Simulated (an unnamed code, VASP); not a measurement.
# GeMo in VASP and in the unnamed code

File INCAR:

```
SYSTEM = GeMo
ALGO = Normal
EDIFF = 1E-7
EDIFFG = -0.01
ENCUT = 500
GGA = PE
GGA_COMPAT = .False.
IBRION = 2
ISIF = 3
ISMEAR = 0
LASPH = .True.
LCHARG = .False.
LREAL = .False.
LWAVE = .False.
NELM = 120
NELMIN = 4
NSW = 100
PREC = Accurate
SIGMA = 0.1
```

File KPOINTS:

```
k-points
0
Gamma
  18 18 6
  0 0 0
```

The input POSCAR:

```
GeMo
1.0
    3.1682571177      0.0000000000      0.0000000000
   -1.5841285589      2.7437911497      0.0000000000
    0.0000000000      0.0000000000      7.3556452714
Ge Mo
2 2
Direct
    0.3333333333      0.6666666667      0.2500000000
    0.6666666667      0.3333333333      0.7500000000
    0.0000000000      0.0000000000      0.0000000000
    0.0000000000      0.0000000000      0.5000000000
```

Input for the unnamed code:

```yaml
crystal:
  lattice:
    - [3.1682571177, 0.0, 0.0]
    - [-1.5841285589, 2.7437911497, 0.0]
    - [0.0, 0.0, 7.3556452714]
  atoms:
    - { symbol: Ge, position: [0.3333333333, 0.6666666667, 0.25] }
    - { symbol: Ge, position: [0.6666666667, 0.3333333333, 0.75] }
    - { symbol: Mo, position: [0.0, 0.0, 0.0] }
    - { symbol: Mo, position: [0.0, 0.0, 0.5] }
basis:
  ecutwfc: 420
  xc_grid: 3
kpoints:
  mp_grid: { grid: [18, 18, 6] }
hamiltonian:
  xc: pbe
scf:
  occupations: { method: gaussian, width: 0.1 }
output:
  forces: true
  eigenvalues: true
  stress: true
relax:
  adjacent_minimum: "off"
  f_tol: 0.01
  max_steps: 80
  cell: { stress_tol: 0.05 }
```

Alike in both runs: task relaxation of cell and atoms; functional PBE; k mesh 18 × 18 × 6; occupations gaussian, width 0.1 eV; no spin polarisation.

|  | VASP | unnamed code |
| --- | --- | --- |
| version | VASP 6.6.1 | unnamed code |
| potentials or method | VASP PAW PBE potentials, release 64 (Ge_d, Mo_sv), cutoff 500 eV | scalar-relativistic, plane waves, PAW |
| valence electrons in the cell | 56 | 56 |

```csv
,VASP,unnamed code,unnamed code less VASP
"gap on the k mesh at the Fermi level, each at its own relaxed structure (eV)",none,none,-
relaxed volume (Å³/atom),16.08,16.05,-0.029
relaxed cell length with the largest relative difference (Å),3.199,3.197,-0.0025
```

A gap of «none» marks a metal or a gap that the smearing closes.

Time and hardware:

|  | VASP | unnamed code |
| --- | --- | --- |
| wall time | not given | 28 s |
| run on | 1 core | 1 thread |
| processor | AMD EPYC 7R13 (Zen 3) | AMD EPYC 9R45 (Zen 5) |
| launch command | `mpirun -np 1 vasp_std > vasp.out` | `dft run input.yaml --threads 1 --pin off --max-ram 2560MiB --backend cpu --events-out ev --progress --plain --runs-dir out` |

Each run was timed once on a shared host, so it is rough. The unnamed code's time covers its whole relaxation, of 5 steps. The unnamed code was a development build. These times show the scale of the cost.
